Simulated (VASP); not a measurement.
# Be4Ge (P4/nmm) in VASP: single point with PBE

Aim: the single point of Be4Ge with PBE.

Program: VASP 6.6.1. These are calculated values, not measurements. Logs are shortened: lines on timing, memory, paths and dates and some standing lists are left out, and cuts for length are marked.

**1. The cell of the first run**

Symmetry: P4/nmm, No. 129, tetragonal system. Conventional cell: a = 3.724 Å, b = 3.724 Å, c = 7.794 Å, α = 90.00°, β = 90.00°, γ = 90.00°. Within 3.0 Å of Be (site symmetry -4m2) lie 4 Ge at 2.28 Å and 6 Be at 2.37 to 2.63 Å. Within 3.1 Å of Be (site symmetry 4mm) lie 12 Be at 2.32 to 2.65 Å and 1 Ge at 2.43 Å. Within 2.8 Å of Be (site symmetry 2mm) lie 2 Ge at 2.14 Å and 9 Be at 2.32 to 2.63 Å. Ge (site symmetry 4mm) has 9 Be at 2.14 to 2.43 Å within 2.8 Å.

**2. Single point, PBE**

POSCAR reads:

```
Be4Ge
1.0
    3.7244110000      0.0000000000      0.0000000000
    0.0000000000      3.7244110000      0.0000000000
    0.0000000000      0.0000000000      7.7937370000
Be Ge
8 2
Direct
    0.0000000000      0.0000000000      0.0000000000
    0.5000000000      0.5000000000      0.0000000000
    0.0000000000      0.5000000000      0.4810000000
    0.5000000000      0.0000000000      0.5190000000
    0.0000000000      0.0000000000      0.3040000000
    0.5000000000      0.5000000000      0.3040000000
    0.5000000000      0.5000000000      0.6960000000
    0.0000000000      0.0000000000      0.6960000000
    0.0000000000      0.5000000000      0.1690000000
    0.5000000000      0.0000000000      0.8310000000
```

INCAR.step1 reads:

```
  PREC = Accurate
  ENCUT = 520
  EDIFF = 1E-6
  ISMEAR = -1
  SIGMA = 0.0184
  LREAL = F
  LASPH = T
  NELM = 80
  ALGO = Normal
  ISIF = 2
  LWAVE = F
  LCHARG = T
  GGA = PE
  NBANDS = 33
```

KPOINTS.step1 reads:

```
regular mesh
0
Gamma
  9 9 5
```

INCAR.step2 reads:

```
  PREC = Accurate
  ENCUT = 520
  EDIFF = 1E-6
  ISMEAR = -5
  SIGMA = 0.0184
  LREAL = F
  LASPH = T
  NELM = 80
  ALGO = Normal
  ISIF = 2
  LWAVE = F
  LCHARG = F
  GGA = PE
  LORBIT = 10
  NBANDS = 33
  NEDOS = 2001
  ICHARG = 11
```

KPOINTS.step2 reads:

```
regular mesh
0
Gamma
  14 14 8
```

Potentials or basis: VASP PAW PBE potentials, release 64 (Be, Ge_d).

On the command line:

```
$ cat potpaw_PBE.64/Be/POTCAR potpaw_PBE.64/Ge_d/POTCAR > POTCAR
$ cp INCAR.step1 INCAR
$ cp KPOINTS.step1 KPOINTS
$ mpirun -np 1 vasp_std > vasp.out
$ cp INCAR.step2 INCAR
$ cp KPOINTS.step2 KPOINTS
$ mpirun -np 1 vasp_std > vasp.out
```

OUTCAR:

```text
PREC = Accurate
   ENCUT = 520
   EDIFF = 1E-6
   ISMEAR = -5
   LREAL = F
   LASPH = T
   NELM = 80
   ISIF = 2
   GGA = PE
   LORBIT = 10
   ICHARG = 11

 ion  position               nearest neighbor table
   1  0.000  0.000  0.000-   9 2.28  10 2.28   9 2.28  10 2.28   5 2.37   8 2.37
   2  0.500  0.500  0.000-   9 2.28  10 2.28  10 2.28   9 2.28   6 2.37   7 2.37
   3  0.000  0.500  0.481-   5 2.32   6 2.32   5 2.32   6 2.32   9 2.43
   4  0.500  0.000  0.519-   7 2.32   8 2.32   7 2.32   8 2.32  10 2.43
   5  0.000  0.000  0.304-   9 2.14   9 2.14   3 2.32   3 2.32   1 2.37
   6  0.500  0.500  0.304-   9 2.14   9 2.14   3 2.32   3 2.32   2 2.37
   7  0.500  0.500  0.696-  10 2.14  10 2.14   4 2.32   4 2.32   2 2.37
   8  0.000  0.000  0.696-  10 2.14  10 2.14   4 2.32   4 2.32   1 2.37
   9  0.000  0.500  0.169-   5 2.14   6 2.14   5 2.14   6 2.14   1 2.28   1 2.28   2 2.28   2 2.28
                             3 2.43
  10  0.500  0.000  0.831-   7 2.14   8 2.14   7 2.14   8 2.14   2 2.28   1 2.28   1 2.28   2 2.28
                             4 2.43

  LATTYP: Found a simple tetragonal cell.
 ALAT       =     3.7244110000
 C/A-ratio  =     2.0926092743

  Lattice vectors:

 A1 = (   3.7244110000,   0.0000000000,   0.0000000000)
 A2 = (   0.0000000000,   3.7244110000,   0.0000000000)
 A3 = (   0.0000000000,   0.0000000000,   7.7937370000)

Analysis of symmetry for initial positions (statically):
=====================================================================
 Subroutine PRICEL returns:
 Original cell was already a primitive cell.

 Routine SETGRP: Setting up the symmetry group for a
 simple tetragonal supercell.

 Subroutine GETGRP returns: Found 16 space group operations
 (whereof  8 operations were pure point group operations)
 out of a pool of 16 trial point group operations.

The static configuration has the point symmetry D_2d.
 The point group associated with its full space group is D_4h.

Analysis of symmetry for dynamics (positions and initial velocities):
=====================================================================
 Subroutine PRICEL returns:
 Original cell was already a primitive cell.

 Routine SETGRP: Setting up the symmetry group for a
 simple tetragonal supercell.

 Subroutine GETGRP returns: Found 16 space group operations
 (whereof  8 operations were pure point group operations)
 out of a pool of 16 trial point group operations.

The dynamic configuration has the point symmetry D_2d.
 The point group associated with its full space group is D_4h.

 Subroutine INISYM returns: Found 16 space group operations
 (whereof  8 operations are pure point group operations),
 and found     1 'primitive' translations

----------------------------------------------------------------------------------------

                                     Primitive cell

  volume of cell :     108.1088

  direct lattice vectors                    reciprocal lattice vectors
     3.724411000  0.000000000  0.000000000     0.268498831  0.000000000  0.000000000
     0.000000000  3.724411000  0.000000000     0.000000000  0.268498831  0.000000000
     0.000000000  0.000000000  7.793737000     0.000000000  0.000000000  0.128308153

  length of vectors
     3.724411000  3.724411000  7.793737000     0.268498831  0.268498831  0.128308153

  position of ions in fractional coordinates (direct lattice)
     0.000000000  0.000000000  0.000000000
     0.500000000  0.500000000  0.000000000
     0.000000000  0.500000000  0.481000000
     0.500000000  0.000000000  0.519000000
     0.000000000  0.000000000  0.304000000
     0.500000000  0.500000000  0.304000000
     0.500000000  0.500000000  0.696000000
     0.000000000  0.000000000  0.696000000
     0.000000000  0.500000000  0.169000000
     0.500000000  0.000000000  0.831000000

  ion indices of the primitive-cell ions
   primitive index   ion index
                 1           1
                 2           2
                 3           3
                 4           4
                 5           5
                 6           6
                 7           7
                 8           8
                 9           9
                10          10

----------------------------------------------------------------------------------------

 KPOINTS: regular mesh

Automatic generation of k-mesh.
 Grid dimensions read from file:
 generate k-points for:   14   14    8

 Generating k-lattice:

  Cartesian coordinates                     Fractional coordinates (reciprocal lattice)
     0.019178488  0.000000000  0.000000000     0.071428571  0.000000000  0.000000000
     0.000000000  0.019178488  0.000000000     0.000000000  0.071428571  0.000000000
     0.000000000  0.000000000  0.016038519     0.000000000  0.000000000  0.125000000

  Length of vectors
     0.019178488  0.019178488  0.016038519

  Shift w.r.t. Gamma in fractional coordinates (k-lattice)
     0.000000000  0.000000000  0.000000000

 TETIRR: Found   2352 inequivalent tetrahedra from     9408

 Subroutine IBZKPT returns following result:
 ===========================================

 Found    180 irreducible k-points:

 Following reciprocal coordinates:
            Coordinates               Weight
  0.000000  0.000000  0.000000      1.000000
  0.071429  0.000000  0.000000      4.000000
  0.142857  0.000000  0.000000      4.000000
  0.214286  0.000000  0.000000      4.000000
  0.285714  0.000000  0.000000      4.000000
  0.357143  0.000000  0.000000      4.000000
[... 16 lines left out ...]
  0.285714  0.214286  0.000000      8.000000
  0.357143  0.214286  0.000000      8.000000
 [... further k-points ...]
   k-points           NKPTS =    180   k-points in BZ     NKDIM =    180   number of bands    NBANDS=     33
   number of dos      NEDOS =   2001   number of ions     NIONS =     10
   total plane-waves  NPLWV =  47040
   dimension x,y,z NGX =    28 NGY =   28 NGZ =   60
   dimension x,y,z NGXF=    56 NGYF=   56 NGZF=  120
   ions per type =               8   2
   NGX,Y,Z   is equivalent  to a cutoff of  12.50, 12.50, 12.80 a.u.
   NGXF,Y,Z  is equivalent  to a cutoff of  25.00, 25.00, 25.60 a.u.
 SYSTEM =  unknown system
   PREC   = accura    normal or accurate (medium, high low for compatibility)
   ISTART =      0    job   : 0-new  1-cont  2-samecut
   ICHARG =     11    charge: 1-file 2-atom 10-const
   ISPIN  =      1    spin polarized calculation?
   LNONCOLLINEAR =      F non collinear calculations
   LSORBIT =      F    spin-orbit coupling
   LASPH  =      T    aspherical Exc in radial PAW
   ENCUT  =  520.0 eV  38.22 Ry    6.18 a.u.   6.92  6.92 14.49*2*pi/ulx,y,z
   NELM   =     80;   NELMIN=  2; NELMDL=  0     # of ELM steps
   EDIFF  = 0.1E-05   stopping-criterion for ELM
   LREAL  =      F    real-space projection
   EDIFFG = 0.1E-04   stopping-criterion for IOM
   NSW    =      0    number of steps for IOM
   IBRION =     -1    ionic relax: 0-MD 1-quasi-New 2-CG
   NFREE  =      0    steps in history (QN), initial steepest desc. (CG)
   ISIF   =      2    stress and relaxation
   ISYM   =      2    0-nonsym 1-usesym 2-fastsym
   POTIM  = 0.5000    time-step for ionic-motion
   TEBEG  =    0.0;   TEEND  =   0.0 temperature during run
   PSTRESS=    0.0 pullay stress
   NELECT =      44.0000    total number of electrons
   NUPDOWN=      -1.0000    fix difference up-down
   EMIN   =  10.00;   EMAX   =-10.00  energy-range for DOS
   EFERMI =   0.00;   METHOD = LEGACY
   ISMEAR =    -5;   SIGMA  =   0.02  broadening in eV -4-tet -1-fermi 0-gaus
   EFERMI_NEDOS =   21; number of points for ismear=-14 and -15
   IALGO  =     38    algorithm
   IMIX   =      4    mixing-type and parameters
     AMIX     =   0.40;   BMIX     =  1.00
     AMIX_MAG =   1.60;   BMIX_MAG =  1.00
  volume/ion in A,a.u.               =      10.81        72.96
  Fermi-wavevector in a.u.,A,eV,Ry     =   1.213218  2.292649 20.026377  1.471897
  Thomas-Fermi vector in A             =   2.348677
   LORBIT       =     10    0 simple, 1 ext, 2 COOP (PROOUT), +10 PAW based schemes
   GGA     = PE    functional components
   LHFCALC =     F    Hartree Fock is set to
   AEXX    =    0.0000 exact exchange contribution
   IVDW    =     0    specifies the selected vdW correction
   LEPSILON=     F    determine dielectric tensor
   LRPA    =     F    only Hartree local field effects (RPA)
 non-spin polarized calculation
 Fermi weights with tetrahedron method with Bloechl corrections
  energy-cutoff  :      520.00
  volume of cell :      108.11
 maximum number of plane-waves:      2939
 NGX is ok and might be reduce to    28

 number of electron      43.9999978 magnetization

 Free energy of the ion-electron system (eV)
  ---------------------------------------------------
  ext. energy  EPLUGINS =         0.00000000
  ---------------------------------------------------
  free energy    TOTEN  =       -33.91126177 eV

  energy without entropy =      -33.91126177  energy(sigma->0) =      -33.91126177

 E-fermi :   7.1334     XC(G=0): -10.5086

 val. band max:        7.2612838865   @ k =   0.3571   0.0000   0.5000
 cond. band min:       7.0559975362   @ k =   0.5000   0.4286   0.5000
 fundamental gap:     -0.2052863503
 Fermi energy:         7.1333964822

 k-point     1 :       0.0000    0.0000    0.0000
  band No.  band energies     occupation
      1     -18.4285      2.00000
      2     -18.4268      2.00000
      3     -18.4238      2.00000
      4     -18.4238      2.00000
      5     -18.4123      2.00000
      6     -18.4123      2.00000
[... 25 lines left out ...]
     32      12.5328      0.00000
     33      12.6192      0.00000

 k-point     2 :       0.0714    0.0000    0.0000
  band No.  band energies     occupation
      1     -18.4279      2.00000
      2     -18.4262      2.00000
      3     -18.4237      2.00000
      4     -18.4236      2.00000
      5     -18.4124      2.00000
      6     -18.4124      2.00000
[... 25 lines left out ...]
     32      12.3535      0.00000
     33      12.4395      0.00000

 k-point     3 :       0.1429    0.0000    0.0000
  band No.  band energies     occupation
      1     -18.4265      2.00000
      2     -18.4246      2.00000
      3     -18.4232      2.00000
      4     -18.4229      2.00000
      5     -18.4129      2.00000
      6     -18.4128      2.00000
[... 25 lines left out ...]
     32      11.8093      0.00000
     33      11.9312      0.00000

 k-point     4 :       0.2143    0.0000    0.0000
  band No.  band energies     occupation
      1     -18.4247      2.00000
      2     -18.4225      2.00000
      3     -18.4224      2.00000
      4     -18.4217      2.00000
      5     -18.4136      2.00000
      6     -18.4134      2.00000
[... 673 lines left out ...]
     32      12.3127      0.00000
     33      12.3556      0.00000

 k-point    23 :       0.2857    0.2143    0.0000
  band No.  band energies     occupation
      1     -18.4241      2.00000
      2     -18.4183      2.00000
      3     -18.4175      2.00000
      4     -18.4150      2.00000
      5     -18.4148      2.00000
      6     -18.4114      2.00000
[... 25 lines left out ...]
     32      12.7436      0.00000
     33      13.1204      0.00000

 k-point    24 :       0.3571    0.2143    0.0000
  band No.  band energies     occupation
      1     -18.4235      2.00000
      2     -18.4195      2.00000
      3     -18.4161      2.00000
      4     -18.4128      2.00000
      5     -18.4128      2.00000
      6     -18.4116      2.00000
[... 25 lines left out ...]
     32      13.2191      0.00000
     33      13.5754      0.00000

 [... further k-points ...]

------------------------ aborting loop because EDIFF is reached ----------------------------------------

  FORCE on cell =-STRESS in cart. coord.  units (eV):
  Direction    XX          YY          ZZ          XY          YZ          ZX
  --------------------------------------------------------------------------------------
  -------------------------------------------------------------------------------------
  Total        4.1809795      4.1809795      2.9675467      0.0000000      0.0000000      0.0000000
  in kB       61.9623206     61.9623206     43.9791871      0.0000000      0.0000000      0.0000000
  external PRESSURE =      55.9679427 kB  Pullay stress =       0.0000000 kB

 VOLUME and BASIS-vectors are now :
 -----------------------------------------------------------------------------
  energy-cutoff  :      520.00
  volume of cell :      108.11
      direct lattice vectors                 reciprocal lattice vectors
     3.724411000  0.000000000  0.000000000     0.268498831  0.000000000  0.000000000
     0.000000000  3.724411000  0.000000000     0.000000000  0.268498831  0.000000000
     0.000000000  0.000000000  7.793737000     0.000000000  0.000000000  0.128308153

 POSITION                                       TOTAL-FORCE (eV/Angst)
 -----------------------------------------------------------------------------------
      0.00000      0.00000      0.00000         0.000000      0.000000     -0.000000
      1.86221      1.86221      0.00000         0.000000     -0.000000     -0.000000
      0.00000      1.86221      3.74879        -0.000000     -0.000000      1.202979
      1.86221      0.00000      4.04495         0.000000      0.000000     -1.202979
      0.00000      0.00000      2.36930         0.000000     -0.000000      2.058686
      1.86221      1.86221      2.36930        -0.000000      0.000000      2.058686
      1.86221      1.86221      5.42444         0.000000      0.000000     -2.058686
      0.00000      0.00000      5.42444         0.000000     -0.000000     -2.058686
      0.00000      1.86221      1.31714         0.000000     -0.000000     -2.152735
      1.86221      0.00000      6.47660        -0.000000      0.000000      2.152735
 -----------------------------------------------------------------------------------
    total drift:                               -0.000000     -0.000000      0.000000

  FREE ENERGIE OF THE ION-ELECTRON SYSTEM (eV)
  ---------------------------------------------------
  free  energy   TOTEN  =       -33.9112617689 eV

  energy  without entropy=      -33.9112617689  energy(sigma->0) =      -33.91126177

 total charge

# of ion       s       p       d       tot
------------------------------------------
    1        0.403   0.639   0.000   1.041
    2        0.403   0.639   0.000   1.041
    3        0.346   0.593   0.000   0.938
    4        0.346   0.593   0.000   0.938
    5        0.386   0.673   0.000   1.059
    6        0.386   0.673   0.000   1.059
    7        0.386   0.673   0.000   1.059
    8        0.386   0.673   0.000   1.059
    9        1.092   1.654  10.080  12.826
   10        1.092   1.654  10.080  12.826
--------------------------------------------------
tot          5.226   8.464  20.159  33.849
```

Run time: 5.1 min. Hardware: 1 thread of Intel Xeon Platinum 8488C (Sapphire Rapids), shared host; peak memory 0.56 GiB.

Results:

```yaml
Valence_electrons_inside_the_program's_atomic_spheres: Be 1.04, 0.94, 1.06 (each value once); Ge 12.83
```
